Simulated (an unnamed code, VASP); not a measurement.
## Si in VASP and in the unnamed code

```
Si
1.0
     3.13139    1.75869    3.46563
    -3.02370    1.78639    3.35237
     0.15566   -7.30574    6.93197
Si
12
Direct
  0.09497 0.15074 0.25685
  0.15379 0.14880 0.76445
  0.52799 0.15174 0.07928
  0.55996 0.13939 0.58598
  0.11823 0.58255 0.05392
  0.12031 0.54638 0.58274
  0.46745 0.87059 0.44491
  0.44407 0.90378 0.92783
  0.87937 0.83663 0.21495
  0.88810 0.80557 0.72561
  0.83769 0.45410 0.42640
  0.90807 0.40973 0.93710
```

Change from the starting cell: cell x2, atoms moved at random (sigma 0.15 Å) and cell strained at random (1.5 %), then relaxed without symmetry.

Alike in both runs: task relaxation of cell and atoms; functional PBE; k mesh 4 × 4 × 2; occupations gaussian, width 0.2 eV; no spin polarisation.

|  | VASP | unnamed code |
| --- | --- | --- |
| version | VASP 6.6.1 | unnamed code |
| potentials or method | VASP PAW PBE potentials, release 64 (Si) | scalar-relativistic, plane waves, PAW |
| plane-wave cutoff (eV) | 600 | 420 |
| valence electrons in the cell | 48 | 48 |

```tsv
	VASP	unnamed code	unnamed code less VASP
gap on the k mesh at the Fermi level, each at its own relaxed structure (eV)	none	none	-
relaxed volume (Å³/atom)	19.96	21.19	+1.232
relaxed length of the cell vector where the two differ most in proportion (Å)	9.650	10.216	+0.5662
```

A gap of «none» marks a metal or a gap that the smearing closes. One of these differences is far larger than is usual between the two programs; its cause wasn't traced.

How long it took:

- unnamed code: 276 s of wall time on 1 thread of an Arm Neoverse V1, started by `dft run input.yaml --threads 1 --pin off --max-ram 2560MiB --backend cpu --events-out ev --progress --plain --runs-dir out`.

Each run was timed once on a shared host, so it is rough. The unnamed code's time covers its whole relaxation, of 18 steps. The unnamed code was a development build.
